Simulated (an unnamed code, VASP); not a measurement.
# Sb: VASP beside the unnamed code

```xyz
4
Lattice="4.3996 0.0000 0.0000 -2.1998 3.8102 0.0000 0.0000 0.0000 7.2593" Properties=species:S:1:pos:R:3 pbc="T T T"
Sb    0.0000    2.5401    3.1760
Sb    2.1998    1.2701    6.8056
Sb    2.1998    1.2701    4.0834
Sb    0.0000    2.5401    0.4537
```

Alike in both runs: task relaxation of cell and atoms; functional PBEsol; k mesh 6 × 6 × 4; occupations gaussian, width 0.1 eV; no spin polarisation.

|  | VASP | unnamed code |
| --- | --- | --- |
| version | VASP 6.6.1 | unnamed code |
| potentials or method | VASP PAW PBE potentials, release 64 (Sb) | scalar-relativistic, plane waves, PAW |
| plane-wave cutoff (eV) | 600 | 420 |
| valence electrons in the cell | 20 | 60 |

The unnamed code gave:

```
gap on the k mesh at the Fermi level, each at its own relaxed structure (eV)  : none
relaxed volume (Å³/atom)                                                      : 36.04
relaxed length of the cell vector where the two differ most in proportion (Å) : 6.233
```

What did VASP give for the same quantities?

gap on the k mesh at the Fermi level, each at its own relaxed structure (eV): none; relaxed volume (Å³/atom): 36.41; relaxed length of the cell vector where the two differ most in proportion (Å): 6.269.

VASP's potentials were made for PBE, not for PBEsol. A gap of «none» marks a metal or a gap that the smearing closes. VASP's potentials hold 20 valence electrons a cell and the unnamed code's 60, so a difference there can come from the potentials and not from the codes.

Spin-orbit coupling is off throughout. Noted on VASP's run: the volume moved by over 15 %.
